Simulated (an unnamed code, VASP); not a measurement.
## VN2 in VASP and in the unnamed code

Contents of INCAR:

```
SYSTEM = VN2
PREC = Accurate
ENCUT = 520
EDIFF = 1E-7
ISMEAR = 0
SIGMA = 0.15
LREAL = .False.
LASPH = .True.
NELM = 60
ALGO = Normal
ISIF = 2
LWAVE = .False.
LCHARG = .True.
GGA = PE
LELF = .True.
LVHAR = .True.
NBANDS = 32
```

Contents of KPOINTS:

```
regular mesh
0
Gamma
  16 16 16
  0 0 0
```

Contents of POSCAR:

```
VN2
1.0
   -2.2071827141      2.2071827141      2.6084531293
    2.2071827141     -2.2071827141      2.6084531293
    2.2071827141      2.2071827141     -2.6084531293
V N
2 4
Direct
    0.2500000000      0.2500000000      0.0000000000
    0.7500000000      0.7500000000      0.0000000000
    0.1135731475      0.6135731475      0.7271462950
    0.6135731475      0.8864268525      0.5000000000
    0.8864268525      0.3864268525      0.2728537050
    0.3864268525      0.1135731475      0.5000000000
```

Input for the unnamed code:

```yaml
crystal:
  lattice:
    - [-2.2071827141, 2.2071827141, 2.6084531293]
    - [2.2071827141, -2.2071827141, 2.6084531293]
    - [2.2071827141, 2.2071827141, -2.6084531293]
  atoms:
    - { symbol: V, position: [0.25, 0.25, 0.0] }
    - { symbol: V, position: [0.75, 0.75, 0.0] }
    - { symbol: "N", position: [0.1135731475, 0.6135731475, 0.727146295] }
    - { symbol: "N", position: [0.6135731475, 0.8864268525, 0.5] }
    - { symbol: "N", position: [0.8864268525, 0.3864268525, 0.272853705] }
    - { symbol: "N", position: [0.3864268525, 0.1135731475, 0.5] }
basis:
  ecutwfc: 420
kpoints:
  mp_grid: { grid: [16, 16, 16] }
hamiltonian:
  xc: pbe
scf:
  occupations: { method: gaussian, width: 0.15 }
output:
  forces: true
  stress: true
  eigenvalues: true
```

Change from the starting cell: strain +0.025 along x and y, +0.050 along z, atoms carried along.

Alike in both runs: task single point; functional PBE; k mesh 16 × 16 × 16; occupations gaussian, width 0.15 eV; no spin polarisation.

|  | VASP | unnamed code |
| --- | --- | --- |
| version | VASP 6.6.1 | unnamed code |
| potentials or method | VASP PAW PBE potentials, release 64 (V_sv, N) | scalar-relativistic, plane waves, PAW |
| plane-wave cutoff (eV) | 520 | 420 |
| valence electrons in the cell | 46 | 46 |

The unnamed code gave:

| Quantity | Value |
| --- | --- |
| gap on the k mesh at the Fermi level (eV) | none |
| pressure (GPa) | -25.2 |
| traceless stress, the component that is largest in VASP (GPa) | -2.72 |
| rms of the force components (eV/Å) | 0.316 |

Problem. Which values does VASP return?

Solution. gap on the k mesh at the Fermi level (eV): none; pressure (GPa): -24.7; traceless stress, the component that is largest in VASP (GPa): -2.81; rms of the force components (eV/Å): 0.292.

Atom by atom the forces differ by 0.024 eV/Å (rms over components). A gap of «none» marks a metal or a gap that the smearing closes. The functional is the same, so the differences come from potentials, cutoffs and numerics.

Time and hardware:

- unnamed code: 5.9 s of wall time on 2 threads of an Intel Xeon 6975P-C (Granite Rapids), started by `dft run input.yaml --threads 2 --pin off --max-ram 5120MiB --backend cpu --events-out ev --progress --plain --runs-dir out`.

Each run was timed once on a host shared with other jobs, which can slow it. A time includes anything else that the run computed. The unnamed code was a development build.
